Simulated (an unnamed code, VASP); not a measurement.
Two plane-wave programs on Ta4C3

File INCAR:

```
SYSTEM = Ta4C3
PREC = Accurate ; ENCUT = 700
EDIFF = 1E-6 ; ISMEAR = 0
SIGMA = 0.15 ; LREAL = .FALSE.
LASPH = .TRUE. ; NELM = 120
ALGO = Normal ; ISIF = 2
LWAVE = .FALSE. ; LCHARG = .TRUE.
GGA = PS ; LELF = .TRUE.
LVHAR = .TRUE. ; NBANDS = 41
GGA_COMPAT = .FALSE.
```

The input KPOINTS:

```
regular mesh
0
G
  14 14 4
  0 0 0
```

File POSCAR:

```
Ta4C3
1.0
   -3.1032734570      0.0000000000      0.0000000000
   -1.5516367285     -2.6875136487      0.0000000000
   -1.9395459106     -1.1197973536     10.1645109918
Ta C
4 3
Direct
    0.2313472422      0.2313472422      0.1893666186
   -0.0825145005     -0.0825145005      0.9426348013
   -0.3139601203     -0.3139601203      0.6981042887
    0.4550657028      0.4550657028      0.4524423133
    0.0698206184      0.0698206184      0.5770305159
    0.9530411559      0.9530411559      0.0573012258
   -0.1576126110     -0.1576126110      0.3228702664
```

Input for the unnamed code:

```yaml
crystal:
  lattice:
    - [-3.103273457, 0.0, 0.0]
    - [-1.5516367285, -2.6875136487, 0.0]
    - [-1.9395459106, -1.1197973536, 10.1645109918]
  atoms:
    - { symbol: Ta, position: [0.2313472422, 0.2313472422, 0.1893666186] }
    - { symbol: Ta, position: [-0.0825145005, -0.0825145005, 0.9426348013] }
    - { symbol: Ta, position: [-0.3139601203, -0.3139601203, 0.6981042887] }
    - { symbol: Ta, position: [0.4550657028, 0.4550657028, 0.4524423133] }
    - { symbol: C, position: [0.0698206184, 0.0698206184, 0.5770305159] }
    - { symbol: C, position: [0.9530411559, 0.9530411559, 0.0573012258] }
    - { symbol: C, position: [-0.157612611, -0.157612611, 0.3228702664] }
basis:
  ecutwfc: 420
kpoints:
  mp_grid: { grid: [14, 14, 4] }
hamiltonian:
  xc: pbesol
scf:
  occupations: { method: gaussian, width: 0.15 }
output:
  forces: true
  stress: true
  eigenvalues: true
  write_density: true
  write_potential: true
  elf: true
  volumetric_format: npy
```

Alike in both runs: task single point; functional PBEsol; k mesh 14 × 14 × 4; occupations gaussian, width 0.15 eV; no spin polarisation.

|  | VASP | unnamed code |
| --- | --- | --- |
| version | VASP 6.6.1 | unnamed code |
| potentials or method | VASP PAW PBE potentials, release 64 (Ta_sv_GW, C) | scalar-relativistic, plane waves, PAW |
| plane-wave cutoff (eV) | 700 | 420 |
| valence electrons in the cell | 64 | 64 |

|  | VASP | unnamed code | unnamed code less VASP |
| --- | --- | --- | --- |
| gap on the k mesh at the Fermi level (eV) | none | none | - |
| rms of the force components (eV/Å) | 24.329 | 23.721 | -0.6083 |

VASP's potentials were made for PBE, not for PBEsol. Atom by atom the forces differ by 0.609 eV/Å (rms over components). A gap of «none» marks a metal or a gap that the smearing closes. The functional is the same, so the differences come from potentials, cutoffs and numerics.

Spin-orbit coupling is off throughout.

Run times:

- unnamed code: 25 s of wall time on 2 threads of an Intel Xeon Platinum 8581C (Emerald Rapids), started by `dft run input.yaml --threads 2 --pin off --max-ram 5120MiB --backend cpu --events-out ev --progress --plain --runs-dir out`.

Each run was timed once on a host shared with other jobs, which can slow it. A run may also have computed things that aren't shown. The unnamed code was a development build.
